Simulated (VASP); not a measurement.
# BAs (F-43m) in VASP: single point with LDA

Aim: the single point of BAs with LDA.

All numbers are computed with VASP 6.6.1; they aren't measurements. Logs are shortened: lines on timing, memory, paths and dates and some standing lists are left out, and cuts for length are marked.

**1. The cell of the first run**

It takes space group F-43m (No. 216, cubic). Conventional cell: a = 4.809 Å, b = 4.809 Å, c = 4.809 Å, α = 90.00°, β = 90.00°, γ = 90.00°. B (site symmetry -43m) has 4 As at 2.08 Å within 2.8 Å. As (site symmetry -43m) has 4 B at 2.08 Å within 2.8 Å.

**2. Single point, LDA**

INCAR reads:

```
SYSTEM = BAs
ALGO = Normal
EDIFF = 1E-6
ENCUT = 500
GGA = CA
GGA_COMPAT = .False.
ISIF = 2
ISMEAR = 0
LASPH = .True.
LCHARG = .False.
LREAL = Auto
LWAVE = .False.
NBANDS = 86
NELM = 120
PREC = Accurate
SIGMA = 0.01
```

KPOINTS reads:

```
Automatic mesh
0
Gamma
  1 1 1
  0.25 0.25 0.25
```

POSCAR reads:

```
BAs
1.0
   -4.8093417967      4.8093417967     -4.8093417967
    4.8093417967      4.8093417967      4.8093417967
    4.8093417967     -4.8093417967     -4.8093417967
B As
16 16
Direct
    0.0000000000      0.0000000000      0.7500000000
    0.0000000000      0.2500000000      0.5000000000
    0.0000000000      0.5000000000      0.2500000000
    0.0000000000      0.7500000000      0.0000000000
    0.2500000000      0.0000000000      0.5000000000
    0.2500000000      0.2500000000      0.2500000000
    0.2500000000      0.5000000000      0.0000000000
    0.2500000000      0.7500000000      0.7500000000
    0.5000000000      0.0000000000      0.2500000000
    0.5000000000      0.2500000000      0.0000000000
    0.5000000000      0.5000000000      0.7500000000
    0.5000000000      0.7500000000      0.5000000000
    0.7500000000      0.0000000000      0.0000000000
    0.7500000000      0.2500000000      0.7500000000
    0.7500000000      0.5000000000      0.5000000000
    0.7500000000      0.7500000000      0.2500000000
    0.0000000000      0.0000000000      0.0000000000
    0.0000000000      0.2500000000      0.7500000000
    0.0000000000      0.5000000000      0.5000000000
    0.0000000000      0.7500000000      0.2500000000
    0.2500000000      0.0000000000      0.7500000000
    0.2500000000      0.2500000000      0.5000000000
    0.2500000000      0.5000000000      0.2500000000
    0.2500000000      0.7500000000      0.0000000000
    0.5000000000      0.0000000000      0.5000000000
    0.5000000000      0.2500000000      0.2500000000
    0.5000000000      0.5000000000      0.0000000000
    0.5000000000      0.7500000000      0.7500000000
    0.7500000000      0.0000000000      0.2500000000
    0.7500000000      0.2500000000      0.0000000000
    0.7500000000      0.5000000000      0.7500000000
    0.7500000000      0.7500000000      0.5000000000
```

Potentials or basis: VASP PAW LDA potentials, release 64 (B, As).

The run is started by

```bash
$ cat potpaw_LDA.64/B/POTCAR potpaw_LDA.64/As/POTCAR > POTCAR
$ mpirun -np 1 vasp_std > vasp.out
```

OUTCAR:

```text
SYSTEM = BAs
   EDIFF = 1E-6
   ENCUT = 500
   GGA = CA
   ISIF = 2
   ISMEAR = 0
   LASPH = .True.
   LREAL = Auto
   NELM = 120
   PREC = Accurate

 ion  position               nearest neighbor table
   1  0.000  0.000  0.750-  17 2.08  18 2.08  21 2.08  32 2.08
   2  0.000  0.250  0.500-  18 2.08  19 2.08  22 2.08  29 2.08
   3  0.000  0.500  0.250-  19 2.08  20 2.08  23 2.08  30 2.08
   4  0.000  0.750  0.000-  17 2.08  20 2.08  24 2.08  31 2.08
   5  0.250  0.000  0.500-  20 2.08  21 2.08  22 2.08  25 2.08
   6  0.250  0.250  0.250-  17 2.08  22 2.08  23 2.08  26 2.08
[... 24 lines left out ...]
  31  0.750  0.500  0.750-   4 2.08  11 2.08  14 2.08  15 2.08
  32  0.750  0.750  0.500-   1 2.08  12 2.08  15 2.08  16 2.08

  LATTYP: Found a body centered cubic cell.
 ALAT       =     9.6186835934

  Lattice vectors:

 A1 = (  -4.8093417967,   4.8093417967,  -4.8093417967)
 A2 = (   4.8093417967,   4.8093417967,   4.8093417967)
 A3 = (   4.8093417967,  -4.8093417967,  -4.8093417967)

Analysis of symmetry for initial positions (statically):
=====================================================================
 Subroutine PRICEL returns following result:

  LATTYP: Found a face centered cubic cell.
 ALAT       =     4.8093417967

  Lattice vectors:

 A1 = (   2.4046708984,   0.0000000000,   2.4046708984)
 A2 = (   0.0000000000,  -2.4046708984,   2.4046708984)
 A3 = (   2.4046708984,  -2.4046708984,   0.0000000000)

  16 primitive cells build up your supercell.

 Routine SETGRP: Setting up the symmetry group for a
 body centered cubic supercell.

 Subroutine GETGRP returns: Found 24 space group operations
 (whereof 24 operations were pure point group operations)
 out of a pool of 48 trial point group operations.

The static configuration has the point symmetry T_d .

Analysis of symmetry for dynamics (positions and initial velocities):
=====================================================================
 Subroutine PRICEL returns following result:

  LATTYP: Found a face centered cubic cell.
 ALAT       =     4.8093417967

  Lattice vectors:

 A1 = (   2.4046708984,   0.0000000000,   2.4046708984)
 A2 = (   0.0000000000,  -2.4046708984,   2.4046708984)
[... 87 lines left out ...]
   EDIFF  = 0.1E-05   stopping-criterion for ELM
   LREAL  =      T    real-space projection
   EDIFFG = 0.1E-04   stopping-criterion for IOM
   NSW    =      0    number of steps for IOM
   IBRION =     -1    ionic relax: 0-MD 1-quasi-New 2-CG
   NFREE  =      0    steps in history (QN), initial steepest desc. (CG)
   ISIF   =      2    stress and relaxation
   ISYM   =      2    0-nonsym 1-usesym 2-fastsym
   POTIM  = 0.5000    time-step for ionic-motion
   TEBEG  =    0.0;   TEEND  =   0.0 temperature during run
   PSTRESS=    0.0 pullay stress
   NELECT =     128.0000    total number of electrons
   NUPDOWN=      -1.0000    fix difference up-down
   EMIN   =  10.00;   EMAX   =-10.00  energy-range for DOS
   EFERMI =   0.00;   METHOD = LEGACY
   ISMEAR =     0;   SIGMA  =   0.01  broadening in eV -4-tet -1-fermi 0-gaus
   EFERMI_NEDOS =   21; number of points for ismear=-14 and -15
   IALGO  =     38    algorithm
   IMIX   =      4    mixing-type and parameters
     AMIX     =   0.40;   BMIX     =  1.00
     AMIX_MAG =   1.60;   BMIX_MAG =  1.00
  volume/ion in A,a.u.               =      13.90        93.83
  Fermi-wavevector in a.u.,A,eV,Ry     =   1.080702  2.042230 15.890465  1.167916
  Thomas-Fermi vector in A             =   2.216699
   LORBIT       =      0    0 simple, 1 ext, 2 COOP (PROOUT), +10 PAW based schemes
   GGA     = CA    functional components
   LHFCALC =     F    Hartree Fock is set to
   AEXX    =    0.0000 exact exchange contribution
   IVDW    =     0    specifies the selected vdW correction
   LEPSILON=     F    determine dielectric tensor
   LRPA    =     F    only Hartree local field effects (RPA)
 non-spin polarized calculation
 Gauss-broadening in eV      SIGMA  =   0.01
  energy-cutoff  :      500.00
  volume of cell :      444.96
 maximum number of plane-waves:     11248
 NGX is ok and might be reduce to    60

 number of electron     128.0000002 magnetization

 Free energy of the ion-electron system (eV)
  ---------------------------------------------------
  ext. energy  EPLUGINS =         0.00000000
  ---------------------------------------------------
  free energy    TOTEN  =      -204.16388030 eV

  energy without entropy =     -204.16388030  energy(sigma->0) =     -204.16388030

 E-fermi :   4.8829     XC(G=0): -10.6898

 val. band max:        4.8350158547   @ k =   0.2500   0.2500   0.2500
 cond. band min:       8.2797216977   @ k =   0.2500   0.2500   0.2500
 fundamental gap:      3.4447058429
 Fermi energy:         4.8829291553

 k-point     1 :       0.2500    0.2500    0.2500
  band No.  band energies     occupation
      1      -8.2658      2.00000
      2      -8.2658      2.00000
      3      -8.2658      2.00000
      4      -8.2658      2.00000
      5      -6.0636      2.00000
      6      -6.0636      2.00000
[... 68 lines left out ...]
     75       8.2797      0.00000
     76       8.2797      0.00000
 [bands above 76 left out]

------------------------ aborting loop because EDIFF is reached ----------------------------------------

  FORCE on cell =-STRESS in cart. coord.  units (eV):
  Direction    XX          YY          ZZ          XY          YZ          ZX
  --------------------------------------------------------------------------------------
  -------------------------------------------------------------------------------------
  Total      -15.5608113    -15.5608113    -15.5608113      0.0000000     -0.0000000     -0.0000000
  in kB      -56.0306805    -56.0306805    -56.0306805      0.0000000     -0.0000000     -0.0000000
  external PRESSURE =     -56.0306805 kB  Pullay stress =       0.0000000 kB

 VOLUME and BASIS-vectors are now :
 -----------------------------------------------------------------------------
  energy-cutoff  :      500.00
  volume of cell :      444.96
      direct lattice vectors                 reciprocal lattice vectors
    -4.809341797  4.809341797 -4.809341797     0.000000000  0.103964330 -0.103964330
     4.809341797  4.809341797  4.809341797     0.103964330  0.103964330  0.000000000
     4.809341797 -4.809341797 -4.809341797     0.103964330  0.000000000 -0.103964330

 POSITION                                       TOTAL-FORCE (eV/Angst)
 -----------------------------------------------------------------------------------
      3.60701     -3.60701     -3.60701         0.000000     -0.000000     -0.000000
      3.60701     -1.20234     -1.20234        -0.000000     -0.000000      0.000000
      3.60701      1.20234      1.20234         0.000000     -0.000000     -0.000000
      3.60701      3.60701      3.60701        -0.000000     -0.000000      0.000000
      1.20234     -1.20234     -3.60701        -0.000000     -0.000000      0.000000
      1.20234      1.20234     -1.20234         0.000000     -0.000000      0.000000
[... 24 lines left out ...]
      2.40467      2.40467     -4.80934        -0.000000      0.000000     -0.000000
      2.40467      4.80934     -2.40467        -0.000000     -0.000000     -0.000000
 -----------------------------------------------------------------------------------
    total drift:                               -0.000002     -0.000002      0.000002

  FREE ENERGIE OF THE ION-ELECTRON SYSTEM (eV)
  ---------------------------------------------------
  free  energy   TOTEN  =      -204.1638802984 eV

  energy  without entropy=     -204.1638802984  energy(sigma->0) =     -204.16388030
```

It took 1.9 min on 1 thread of Intel Xeon 8481C, shared host; peak memory 0.39 GiB.

What came out:

```yaml
Free_energy: -204.1639 eV
Pressure: -5.6 GPa
Band_gap_on_the_k_mesh: 3.44 eV
```

Caveat: the k points lie up to 0.92 Å⁻¹ apart; a shifted mesh leaves out Γ, where band edges can lie.
